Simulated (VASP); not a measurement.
Input of a VASP 6.6.1 run:

File INCAR:

```
ALGO = Normal ; EDIFF = 1E-6
ENCUT = 520 ; GGA = PE
ISIF = 2 ; ISMEAR = 0
LASPH = True ; LCHARG = True
LELF = True ; LREAL = False
LVHAR = True ; LWAVE = False
NBANDS = 8 ; NELM = 80
PREC = Accurate ; SIGMA = 0.01
```

KPOINTS

```
k-points
0
Gamma
  1 1 1
```

POSCAR

```
H
1.0
   10.0000000000      0.0000000000      0.0000000000
    0.0000000000     10.3000000000      0.0000000000
    0.0000000000      0.0000000000     10.6000000000
H
2
Direct
    0.5000000000      0.4854368932      0.4344223208
    0.5000000000      0.4854368932      0.5089739057
```

Potentials or basis: VASP PAW PBE potentials, release 64 (H).

Launch:

```bash
$ cat potpaw_PBE.64/H/POTCAR > POTCAR
$ mpirun -np 1 vasp_gam > vasp.out
```

Task: Estimate the gap between the frontier levels.

Result: 9.96 eV.

Task: Estimate the largest force.

Result: 1.224 eV/Å.

Forces on the atoms (eV/Å):
```
H    0.000  0.000  1.224
H    0.000  0.000 -1.224
```

Timing: the PBE single point behind this (2 atoms in its input) needed 60 s (wall time) on one MPI rank of Intel Xeon 6975P-C. The host was shared with other jobs.
